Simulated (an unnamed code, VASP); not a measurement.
Ga11O15 in VASP and in the unnamed code

INCAR

```
SYSTEM = Ga11O15
PREC = Accurate
ENCUT = 520
EDIFF = 1E-6
ISMEAR = 0
SIGMA = 0.05
LREAL = .FALSE.
LASPH = .TRUE.
NELM = 120
ALGO = Normal
ISIF = 2
LWAVE = .FALSE.
LCHARG = .TRUE.
LDIPOL = .TRUE.
IDIPOL = 3
DIPOL = 0.5 0.5 0.395
GGA = PE
IVDW = 12
LELF = .TRUE.
LVHAR = .TRUE.
LVACPOTAV = .TRUE.
NBANDS = 136
GGA_COMPAT = .FALSE.
NELMDL = -8
```

KPOINTS

```
regular mesh
0
G
  9 9 1
  0 0 0
```

POSCAR

```
Ga11O15
1.0
    2.5146008299      4.3554163981      0.0000000000
   -5.0292016597      0.0000000000      0.0000000000
    0.0000000000      0.0000000000     29.8195795284
Ga O
11 15
Direct
    0.6666666667      0.3333333333      0.2320526328
    1.0000000000      1.0000000000      0.2644924579
    0.3333333333      0.6666666667      0.2768814277
    0.6666666667      0.3333333333      0.3400058910
    1.0000000000      1.0000000000      0.3584690828
    0.3333333333      0.6666666667      0.4138594423
    0.6666666667      0.3333333333      0.4354792369
    1.0000000000      0.0000000000      0.4899795753
    0.3333333333      0.6666666667      0.5103266088
    0.6666666667      0.3333333333      0.5702662245
    1.0000000000      0.0000000000      0.5847414481
    0.0296103512      0.3482781054      0.2343640221
    0.6517218946      0.6813322458      0.2343640221
    0.3186677542      0.9703896488      0.2343640221
    0.3090733523      0.3100266031      0.3105597354
    0.6899733969      0.9990467492      0.3105597354
    1.0009532508      0.6909266477      0.3105597354
    0.3619186562      0.0308437966      0.3869509030
    0.9691562034      0.3310748597      0.3869509030
    0.6689251403      0.6380813438      0.3869509030
    0.6363874219      0.9695107859      0.4625127805
    0.0304892141      0.6668766360      0.4625127805
    0.3331233640      0.3636125781      0.4625127805
    0.6934835309      0.6959973742      0.5386632779
    0.3040026258      0.9974861567      0.5386632779
    1.0025138433      0.3065164691      0.5386632779
```

Input for the unnamed code:

```yaml
crystal:
  lattice:
    - [2.5146008299, 4.3554163981, 0.0]
    - [-5.0292016597, 0.0, 0.0]
    - [0.0, 0.0, 29.8195795284]
  atoms:
    - { symbol: Ga, position: [0.6666666667, 0.3333333333, 0.2320526328] }
    - { symbol: O, position: [0.0296103512, 0.3482781054, 0.2343640221] }
    - { symbol: O, position: [0.6517218946, 0.6813322458, 0.2343640221] }
    - { symbol: O, position: [0.3186677542, 0.9703896488, 0.2343640221] }
    - { symbol: Ga, position: [1.0, 1.0, 0.2644924579] }
    - { symbol: Ga, position: [0.3333333333, 0.6666666667, 0.2768814277] }
    - { symbol: O, position: [0.3090733523, 0.3100266031, 0.3105597354] }
    - { symbol: O, position: [0.6899733969, 0.9990467492, 0.3105597354] }
    - { symbol: O, position: [1.0009532508, 0.6909266477, 0.3105597354] }
    - { symbol: Ga, position: [0.6666666667, 0.3333333333, 0.340005891] }
    - { symbol: Ga, position: [1.0, 1.0, 0.3584690828] }
    - { symbol: O, position: [0.3619186562, 0.0308437966, 0.386950903] }
    - { symbol: O, position: [0.9691562034, 0.3310748597, 0.386950903] }
    - { symbol: O, position: [0.6689251403, 0.6380813438, 0.386950903] }
    - { symbol: Ga, position: [0.3333333333, 0.6666666667, 0.4138594423] }
    - { symbol: Ga, position: [0.6666666667, 0.3333333333, 0.4354792369] }
    - { symbol: O, position: [0.6363874219, 0.9695107859, 0.4625127805] }
    - { symbol: O, position: [0.0304892141, 0.666876636, 0.4625127805] }
    - { symbol: O, position: [0.333123364, 0.3636125781, 0.4625127805] }
    - { symbol: Ga, position: [1.0, 0.0, 0.4899795753] }
    - { symbol: Ga, position: [0.3333333333, 0.6666666667, 0.5103266088] }
    - { symbol: O, position: [0.6934835309, 0.6959973742, 0.5386632779] }
    - { symbol: O, position: [0.3040026258, 0.9974861567, 0.5386632779] }
    - { symbol: O, position: [1.0025138433, 0.3065164691, 0.5386632779] }
    - { symbol: Ga, position: [0.6666666667, 0.3333333333, 0.5702662245] }
    - { symbol: Ga, position: [1.0, 0.0, 0.5847414481] }
basis:
  ecutwfc: 420
kpoints:
  mp_grid: { grid: [9, 9, 1] }
hamiltonian:
  xc: pbe
  dispersion: d3bj
  pseudopotentials: { kind: paw, paw: { folder: soft_1 } }
scf:
  occupations: { method: gaussian, width: 0.05 }
  n_extra_bands: 14
  max_iter: 160
output:
  forces: true
  eigenvalues: true
efield:
  axis: 3
  dipole_correction: true
```

Alike in both runs: task single point; functional PBE; dispersion D3(BJ); k mesh 9 × 9 × 1; occupations gaussian, width 0.05 eV; no spin polarisation.

```csv
,VASP,unnamed code
version,VASP 6.6.1,unnamed code
potentials or method,"VASP PAW PBE potentials, release 64 (Ga_d, O), cutoff 520 eV","scalar-relativistic, plane waves, PAW"
valence electrons in the cell,233,233
```

|  | VASP | unnamed code | unnamed code less VASP |
| --- | --- | --- | --- |
| gap on the k mesh at the Fermi level (eV) | none | none | - |
| rms of the force components (eV/Å) | 0.083 | 0.074 | -0.0086 |

A gap of «none» marks a metal or a gap that the smearing closes.

How long it took:

- unnamed code: 4.2 s of wall time on 1 NVIDIA H100 GPU, with 4 threads of an AMD EPYC 7R13 (Zen 3).

Each time is that of a single run on a shared host, so it is rough. A run may also have computed things that aren't shown. The unnamed code was a development build.
